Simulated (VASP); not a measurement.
Crystal: Be3Cl.

```
CELL_PARAMETERS angstrom
5.49488 0.00000 0.00000
0.00000 5.49488 0.00000
0.00000 0.00000 3.72728
ATOMIC_POSITIONS crystal
Be 0.00000 0.00000 0.00000
Be 0.00000 0.00000 0.50000
Be 0.00000 0.30032 0.00000
Be 0.00000 0.69968 0.00000
Be 0.30032 0.00000 0.50000
Be 0.69968 0.00000 0.50000
Cl 0.50000 0.50000 0.75000
Cl 0.50000 0.50000 0.25000
```

The cell was generated, and may not be a known phase.

```yaml
Program: VASP 6.6.1
Task: relaxation of cell and atoms
Functional: PBE
Potentials_or_basis: VASP PAW PBE potentials, release 64 (Be, Cl)
Cutoff: 600 eV
k_mesh: 3 × 3 × 4
Occupations: gaussian, width 0.2 eV
Spin: no spin polarisation
```

At the start: pressure 28.9 GPa; volume 14.07 Å³/atom.

Q: Where does the relaxation end?

A: Over 7 steps the energy falls by 643.7 meV/atom and the volume is 21.01 Å³/atom (+49.3 %); space group P4_2/mmc (No. 131, to 0.1 Å) before and after.

The path:
```tsv
step	energy change (eV)	largest force (eV/Å)	pressure (GPa)	volume (Å³)
1	0.0000	4.0255	28.87	112.54
2	-4.9020	0.5948	1.67	158.48
3	-4.9164	0.2656	2.48	154.77
4	-5.1270	0.0387	0.97	162.70
5	-5.1444	0.0378	0.45	166.33
6	-5.1447	0.0309	0.50	165.97
7	-5.1496	0.0295	0.05	168.04
```

Final structure:
```yaml
crystal:
  lattice:
    - [6.18598, 0.00000, 0.00000]
    - [0.00000, 6.18598, 0.00000]
    - [0.00000, 0.00000, 4.39140]
  atoms:
    - { symbol: Be, position: [0.00000, 0.00000, 0.00000] }
    - { symbol: Be, position: [0.00000, 0.00000, 0.50000] }
    - { symbol: Be, position: [0.00000, 0.33151, 0.00000] }
    - { symbol: Be, position: [0.00000, 0.66849, 0.00000] }
    - { symbol: Be, position: [0.33151, 0.00000, 0.50000] }
    - { symbol: Be, position: [0.66849, 0.00000, 0.50000] }
    - { symbol: Cl, position: [0.50000, 0.50000, 0.75000] }
    - { symbol: Cl, position: [0.50000, 0.50000, 0.25000] }
```

Caveat: the k points lie up to 0.36 Å⁻¹ apart in the final cell, too coarse for converged energies and pressures of a metal; the volume moved by over 15 % at a fixed basis, so the end points are rough.

Run time: the PBE cell relaxation behind this (8 atoms in its input) needed 2.8 min of wall time on one MPI rank of Intel Xeon (Emerald Rapids). The command was `mpirun -np 1 vasp_std > vasp.out`. The host was shared with other jobs.
